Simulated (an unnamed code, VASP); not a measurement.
One calculation of Hf2S, two programs

```
Hf S
1.0
    -3.34653    0.00000    0.00000
    -1.67327   -2.89818    0.00000
     0.00000    0.00000   13.16424
Hf S
4 2
Cartesian
  -3.3465 -1.9321 4.6496
  -1.6733 -0.9661 10.4817
  -3.3465 -1.9321 1.1825
  -1.6733 -0.9661 7.0147
  -1.6733 -2.8982 2.9161
  0.0000 0.0000 8.7482
```

Alike in both runs: task single point; functional PBEsol; k mesh 16 × 16 × 4; occupations gaussian, width 0.15 eV; no spin polarisation.

|  | VASP | unnamed code |
| --- | --- | --- |
| version | VASP 6.6.1 | unnamed code |
| potentials or method | VASP PAW PBE potentials, release 64 (Hf_pv, S) | scalar-relativistic, plane waves, PAW |
| plane-wave cutoff (eV) | 520 | 420 |
| valence electrons in the cell | 52 | 116 |

The unnamed code gave:

```
gap on the k mesh at the Fermi level (eV)                     : none
pressure (GPa)                                                : -6.0
traceless stress, the component that is largest in VASP (GPa) : -1.00
rms of the force components (eV/Å)                            : 0.280
```

Problem. What did VASP give for the same quantities?

Solution. gap on the k mesh at the Fermi level (eV): none; pressure (GPa): -6.5; traceless stress, the component that is largest in VASP (GPa): -0.97; rms of the force components (eV/Å): 0.269.

VASP's potentials were made for PBE, not for PBEsol. Atom by atom the forces differ by 0.015 eV/Å (rms over components). A gap of «none» marks a metal or a gap that the smearing closes. The functional is the same, so the differences come from potentials, cutoffs and numerics. VASP's potentials hold 52 valence electrons a cell and the unnamed code's 116, so a difference there can come from the potentials and not from the codes.

Neither program's run includes spin-orbit coupling.

Time and hardware:

|  | VASP | unnamed code |
| --- | --- | --- |
| wall time | not given | 14 s |
| run on | 1 core | 2 threads |
| processor | virtual AMD Turin | Intel Xeon 6975P-C (Granite Rapids) |
| launch command | `mpirun -np 1 vasp_std > vasp.out` | `dft run input.yaml --threads 2 --pin off --max-ram 5120MiB --backend cpu --events-out ev --progress --plain --runs-dir out` |

Each run was timed once on a shared host, so it is rough. A run may also have computed things that aren't shown. The unnamed code was a development build.
